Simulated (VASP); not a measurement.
# GeS in VASP: single point with r2SCAN

Aim: the single point of GeS with r2SCAN.

All numbers are computed with VASP 6.6.1; they aren't measurements. Logs are shortened: lines on timing, memory, paths and dates and some standing lists are left out, and cuts for length are marked.

## Step 1: The cell of the first run

The cell holds a slab with vacuum, 16 atoms: a = 3.590 Å, b = 4.547 Å, c = 33.887 Å, α = 90.00°, β = 90.00°, γ = 90.00°.

## Step 2: Single point, r2SCAN

POSCAR

```
GeS
1.0
    3.5897086654      0.0000000000      0.0000000000
    0.0000000000      4.5471733621      0.0000000000
    0.0000000000      0.0000000000     33.8871826238
Ge S
8 8
Direct
    0.7500000000      0.6357285249      0.2213226187
    0.2500000000      0.1357285249      0.2992094341
    0.7500000000      0.8642714751      0.3811452678
    0.2500000000      0.3642714751      0.4590320832
    0.7500000000      0.6357285249      0.5409679168
    0.2500000000      0.1357285249      0.6188547322
    0.7500000000      0.8642714751      0.7007905659
    0.2500000000      0.3642714751      0.7786773813
    0.2500000000      0.9868015271      0.2300379447
    0.7500000000      0.4868015271      0.2904941082
    0.2500000000      0.5131984729      0.3898605937
    0.7500000000      0.0131984729      0.4503167572
    0.2500000000      0.9868015271      0.5496832428
    0.7500000000      0.4868015271      0.6101394063
    0.2500000000      0.5131984729      0.7095058918
    0.7500000000      0.0131984729      0.7699620553
```

INCAR.step1

```
SYSTEM = GeS
PREC = Accurate
ENCUT = 450
ISMEAR = 0
SIGMA = 0.05
LREAL = .FALSE.
LASPH = .TRUE.
NELM = 120
LDIPOL = .TRUE.
IDIPOL = 3
DIPOL = 0.5 0.5 0.500
NBANDS = 94
GGA = PE
ALGO = Normal
EDIFF = 1E-5
LWAVE = .TRUE.
LCHARG = .FALSE.
GGA_COMPAT = .FALSE.
NELMDL = -8
KPAR = 4
```

INCAR.step2

```
SYSTEM = GeS
PREC = Accurate
ENCUT = 450
EDIFF = 1E-6
ISMEAR = 0
SIGMA = 0.05
LREAL = .FALSE.
LASPH = .TRUE.
NELM = 120
ALGO = Normal
ISIF = 2
LWAVE = .FALSE.
LCHARG = .FALSE.
LDIPOL = .TRUE.
IDIPOL = 3
DIPOL = 0.5 0.5 0.500
METAGGA = R2SCAN
LMIXTAU = .TRUE.
NBANDS = 94
ISTART = 1
GGA_COMPAT = .FALSE.
KPAR = 4
```

KPOINTS

```
Automatic mesh
0
G
  8 6 1
  0 0 0
```

Potentials or basis: VASP PAW PBE potentials, release 64 (Ge_d, S).

Command:

```console
cat potpaw_PBE.64/Ge_d/POTCAR potpaw_PBE.64/S/POTCAR > POTCAR
cp INCAR.step1 INCAR
mpirun -np 4 vasp_std > vasp.out
cp INCAR.step2 INCAR
mpirun -np 4 vasp_std > vasp.out
```

OUTCAR:

```text
SYSTEM = GeS
   PREC = Accurate
   ENCUT = 450
   EDIFF = 1E-6
   ISMEAR = 0
   LREAL = .FALSE.
   LASPH = .TRUE.
   NELM = 120
   ISIF = 2
   METAGGA = R2SCAN
   ISTART = 1

 ion  position               nearest neighbor table
   1  0.750  0.636  0.221-   9 2.42   9 2.42  10 2.44
   2  0.250  0.136  0.299-  10 2.42  10 2.42   9 2.44
   3  0.750  0.864  0.381-  11 2.42  11 2.42  12 2.44
   4  0.250  0.364  0.459-  12 2.42  12 2.42  11 2.44
   5  0.750  0.636  0.541-  13 2.42  13 2.42  14 2.44
   6  0.250  0.136  0.619-  14 2.42  14 2.42  13 2.44
[... 8 lines left out ...]
  15  0.250  0.513  0.710-   7 2.42   7 2.42   8 2.44
  16  0.750  0.013  0.770-   8 2.42   8 2.42   7 2.44

  LATTYP: Found a simple orthorhombic cell.
 ALAT       =     3.5897086654
 B/A-ratio  =     1.2667249033
 C/A-ratio  =     9.4400927157

  Lattice vectors:

 A1 = (   3.5897086654,   0.0000000000,   0.0000000000)
 A2 = (   0.0000000000,   4.5471733621,   0.0000000000)
 A3 = (   0.0000000000,   0.0000000000,  33.8871826238)

Analysis of symmetry for initial positions (statically):
=====================================================================
 Subroutine PRICEL returns:
 Original cell was already a primitive cell.

 Routine SETGRP: Setting up the symmetry group for a
 simple orthorhombic supercell.

 Subroutine GETGRP returns: Found  4 space group operations
 (whereof  2 operations were pure point group operations)
 out of a pool of  8 trial point group operations.

The static configuration has the point symmetry S_2 .
 The point group associated with its full space group is C_2h.

Analysis of symmetry for dynamics (positions and initial velocities):
=====================================================================
 Subroutine PRICEL returns:
 Original cell was already a primitive cell.

 Routine SETGRP: Setting up the symmetry group for a
 simple orthorhombic supercell.

 Subroutine GETGRP returns: Found  4 space group operations
 (whereof  2 operations were pure point group operations)
 out of a pool of  8 trial point group operations.

The dynamic configuration has the point symmetry S_2 .
 The point group associated with its full space group is C_2h.

 Subroutine INISYM returns: Found  4 space group operations
 (whereof  2 operations are pure point group operations),
 and found     1 'primitive' translations

----------------------------------------------------------------------------------------

                                     Primitive cell

  volume of cell :     553.1414

  direct lattice vectors                    reciprocal lattice vectors
     3.589708665  0.000000000  0.000000000     0.278574139  0.000000000  0.000000000
     0.000000000  4.547173362  0.000000000     0.000000000  0.219916841  0.000000000
     0.000000000  0.000000000 33.887182624     0.000000000  0.000000000  0.029509682

  length of vectors
     3.589708665  4.547173362 33.887182624     0.278574139  0.219916841  0.029509682

  position of ions in fractional coordinates (direct lattice)
     0.750000000  0.635728525  0.221322619
     0.250000000  0.135728525  0.299209434
     0.750000000  0.864271475  0.381145268
     0.250000000  0.364271475  0.459032083
     0.750000000  0.635728525  0.540967917
     0.250000000  0.135728525  0.618854732
[... 8 lines left out ...]
     0.250000000  0.513198473  0.709505892
     0.750000000  0.013198473  0.769962055

  ion indices of the primitive-cell ions
   primitive index   ion index
                 1           1
                 2           2
                 3           3
                 4           4
                 5           5
                 6           6
[... 8 lines left out ...]
                15          15
                16          16

----------------------------------------------------------------------------------------

 KPOINTS: Automatic mesh

Automatic generation of k-mesh.
 Grid dimensions read from file:
 generate k-points for:    8    6    1

 Generating k-lattice:

  Cartesian coordinates                     Fractional coordinates (reciprocal lattice)
     0.034821767  0.000000000  0.000000000     0.125000000  0.000000000  0.000000000
     0.000000000  0.036652807  0.000000000     0.000000000  0.166666667  0.000000000
     0.000000000  0.000000000  0.029509682     0.000000000  0.000000000  1.000000000

  Length of vectors
     0.034821767  0.036652807  0.029509682

  Shift w.r.t. Gamma in fractional coordinates (k-lattice)
     0.000000000  0.000000000  0.000000000

 Subroutine IBZKPT returns following result:
 ===========================================

 Found     20 irreducible k-points:

 Following reciprocal coordinates:
            Coordinates               Weight
  0.000000  0.000000  0.000000      1.000000
  0.125000  0.000000  0.000000      2.000000
  0.250000  0.000000  0.000000      2.000000
  0.375000  0.000000  0.000000      2.000000
  0.500000  0.000000  0.000000      1.000000
  0.000000  0.166667  0.000000      2.000000
[... 12 lines left out ...]
  0.375000  0.500000  0.000000      2.000000
  0.500000  0.500000  0.000000      1.000000
   k-points           NKPTS =     20   k-points in BZ     NKDIM =     20   number of bands    NBANDS=     94
   number of dos      NEDOS =    301   number of ions     NIONS =     16
   total plane-waves  NPLWV = 215040
   dimension x,y,z NGX =    28 NGY =   32 NGZ =  240
   dimension x,y,z NGXF=    56 NGYF=   64 NGZF=  480
   ions per type =               8   8
   NGX,Y,Z   is equivalent  to a cutoff of  12.97, 11.70, 11.77 a.u.
   NGXF,Y,Z  is equivalent  to a cutoff of  25.93, 23.40, 23.55 a.u.
 SYSTEM =  GeS
   PREC   = accura    normal or accurate (medium, high low for compatibility)
   ISTART =      1    job   : 0-new  1-cont  2-samecut
   ICHARG =      0    charge: 1-file 2-atom 10-const
   ISPIN  =      1    spin polarized calculation?
   LNONCOLLINEAR =      F non collinear calculations
   LSORBIT =      F    spin-orbit coupling
   LASPH  =      T    aspherical Exc in radial PAW
   ENCUT  =  450.0 eV  33.07 Ry    5.75 a.u.   6.21  7.87 58.61*2*pi/ulx,y,z
   NELM   =    120;   NELMIN=  2; NELMDL=  0     # of ELM steps
   EDIFF  = 0.1E-05   stopping-criterion for ELM
   LREAL  =      F    real-space projection
   EDIFFG = 0.1E-04   stopping-criterion for IOM
   NSW    =      0    number of steps for IOM
   IBRION =     -1    ionic relax: 0-MD 1-quasi-New 2-CG
   NFREE  =      0    steps in history (QN), initial steepest desc. (CG)
   ISIF   =      2    stress and relaxation
   ISYM   =      2    0-nonsym 1-usesym 2-fastsym
   POTIM  = 0.5000    time-step for ionic-motion
   TEBEG  =    0.0;   TEEND  =   0.0 temperature during run
   PSTRESS=    0.0 pullay stress
   NELECT =     160.0000    total number of electrons
   NUPDOWN=      -1.0000    fix difference up-down
   EMIN   =  10.00;   EMAX   =-10.00  energy-range for DOS
   EFERMI =   0.00;   METHOD = LEGACY
   ISMEAR =     0;   SIGMA  =   0.05  broadening in eV -4-tet -1-fermi 0-gaus
   EFERMI_NEDOS =   21; number of points for ismear=-14 and -15
   IALGO  =     38    algorithm
   IMIX   =      4    mixing-type and parameters
     AMIX     =   0.40;   BMIX     =  1.00
     AMIX_MAG =   1.60;   BMIX_MAG =  1.00
  volume/ion in A,a.u.               =      34.57       233.30
  Fermi-wavevector in a.u.,A,eV,Ry     =   1.082687  2.045981 15.948889  1.172210
  Thomas-Fermi vector in A             =   2.218734
   LORBIT       =      0    0 simple, 1 ext, 2 COOP (PROOUT), +10 PAW based schemes
   METAGGA = R2SCAN    functional components
   LHFCALC =     F    Hartree Fock is set to
   AEXX    =    0.0000 exact exchange contribution
   IVDW    =     0    specifies the selected vdW correction
   LEPSILON=     F    determine dielectric tensor
   LRPA    =     F    only Hartree local field effects (RPA)
 non-spin polarized calculation
 Gauss-broadening in eV      SIGMA  =   0.05
  energy-cutoff  :      450.00
  volume of cell :      553.14
 maximum number of plane-waves:     12054
 NGX is ok and might be reduce to    28

 number of electron     160.0000037 magnetization

 dipolmoment           0.000000      0.000000      0.000000 electrons x Angstroem

 Free energy of the ion-electron system (eV)
  ---------------------------------------------------
  ext. energy  EPLUGINS =         0.00000000
  ---------------------------------------------------
  free energy    TOTEN  =      -178.95381291 eV

  energy without entropy =     -178.95381291  energy(sigma->0) =     -178.95381291

 E-fermi :   1.1551     XC(G=0):  -6.8478

 val. band max:        0.8684294720   @ k =   0.0000   0.0000   0.0000
 cond. band min:       2.3619694984   @ k =   0.0000   0.0000   0.0000
 fundamental gap:      1.4935400265
 Fermi energy:         1.1550877295

 k-point     1 :       0.0000    0.0000    0.0000
  band No.  band energies     occupation
      1     -24.3004      2.00000
      2     -24.2990      2.00000
      3     -24.2904      2.00000
      4     -24.2898      2.00000
      5     -24.2862      2.00000
      6     -24.2855      2.00000
[... 84 lines left out ...]
     91       4.5182      0.00000
     92       4.5227      0.00000

 k-point     2 :       0.1250    0.0000    0.0000
  band No.  band energies     occupation
      1     -24.2985      2.00000
      2     -24.2973      2.00000
      3     -24.2884      2.00000
      4     -24.2883      2.00000
      5     -24.2868      2.00000
      6     -24.2867      2.00000
[... 1699 lines left out ...]
     91       5.2661      0.00000
     92       5.3139      0.00000

 k-point    20 :       0.5000    0.5000    0.0000
  band No.  band energies     occupation
      1     -24.2980      2.00000
      2     -24.2980      2.00000
      3     -24.2957      2.00000
      4     -24.2957      2.00000
      5     -24.2797      2.00000
      6     -24.2797      2.00000
[... 84 lines left out ...]
     91       5.4564      0.00000
     92       5.4564      0.00000
 [bands above 92 left out]

------------------------ aborting loop because EDIFF is reached ----------------------------------------

 vacuum level on the upper side and lower side of the slab       (xc-potential included)        -0.007        -0.007

  FORCE on cell =-STRESS in cart. coord.  units (eV):
  Direction    XX          YY          ZZ          XY          YZ          ZX
  --------------------------------------------------------------------------------------
  -------------------------------------------------------------------------------------
  Total       -1.0747466     -0.3067695     -1.4832004      0.0000000      0.0827900      0.0000000
  in kB       -3.1130099     -0.8885596     -4.2960985      0.0000000      0.2398017      0.0000000
  external PRESSURE =      -2.7658893 kB  Pullay stress =       0.0000000 kB

 VOLUME and BASIS-vectors are now :
 -----------------------------------------------------------------------------
  energy-cutoff  :      450.00
  volume of cell :      553.14
      direct lattice vectors                 reciprocal lattice vectors
     3.589708665  0.000000000  0.000000000     0.278574139  0.000000000  0.000000000
     0.000000000  4.547173362  0.000000000     0.000000000  0.219916841  0.000000000
     0.000000000  0.000000000 33.887182624     0.000000000  0.000000000  0.029509682

 POSITION                                       TOTAL-FORCE (eV/Angst)
 -----------------------------------------------------------------------------------
      2.69228      2.89077      7.50000         0.000000      0.001297      0.126344
      0.89743      0.61718     10.13936         0.000000     -0.036463     -0.061701
      2.69228      3.92999     12.91594         0.000000      0.012059     -0.009987
      0.89743      1.65641     15.55530        -0.000000      0.014509     -0.008742
      2.69228      2.89077     18.33188         0.000000     -0.014509      0.008742
      0.89743      0.61718     20.97124        -0.000000     -0.012059      0.009987
[... 8 lines left out ...]
      0.89743      2.33360     24.04316        -0.000000     -0.045912      0.106927
      2.69228      0.06002     26.09184        -0.000000      0.026243     -0.046281
 -----------------------------------------------------------------------------------
    total drift:                                0.000000      0.000000      0.000000

  FREE ENERGIE OF THE ION-ELECTRON SYSTEM (eV)
  ---------------------------------------------------
  free  energy   TOTEN  =      -178.9538129096 eV

  energy  without entropy=     -178.9538129096  energy(sigma->0) =     -178.95381291

 vacuum level on the upper side and lower side of the slab         5.850         5.850
```

It took 86 min on 4 MPI ranks of Oxide Virtual Turin-like, shared host; peak memory 0.94 GiB.

What came out:

- Free energy: -178.9538 eV
- Largest force: 0.126 eV/Å
- Band gap on the k mesh: 1.49 eV

Forces in eV/Å, atoms in the order of the input:
```
Ge   0.000  0.001  0.126
Ge   0.000 -0.036 -0.062
Ge   0.000  0.012 -0.010
Ge   0.000  0.015 -0.009
Ge   0.000 -0.015  0.009
Ge   0.000 -0.012  0.010
Ge   0.000  0.036  0.062
Ge   0.000 -0.001 -0.126
S    0.000 -0.026  0.046
S    0.000  0.046 -0.107
S    0.000  0.000 -0.002
S    0.000 -0.004  0.003
S    0.000  0.004 -0.003
S    0.000  0.000  0.002
S    0.000 -0.046  0.107
S    0.000  0.026 -0.046
```

Levels at points of the mesh, in eV from the valence-band top:
```
           k point  band 78  band 79  band 80  band 81  band 82  band 83
(0.00, 0.00, 0.00)    -0.52    -0.20     0.00     1.49     1.88     2.32
(0.50, 0.00, 0.00)    -1.51    -1.39    -1.39     1.69     1.69     1.86
(0.00, 0.50, 0.00)    -0.41    -0.39    -0.38     2.13     2.14     2.15
(0.50, 0.50, 0.00)    -1.37    -1.34    -1.34     3.15     3.15     3.15
```

Caveat: the PAW data sets were made with another functional, which shifts forces and pressure a little.
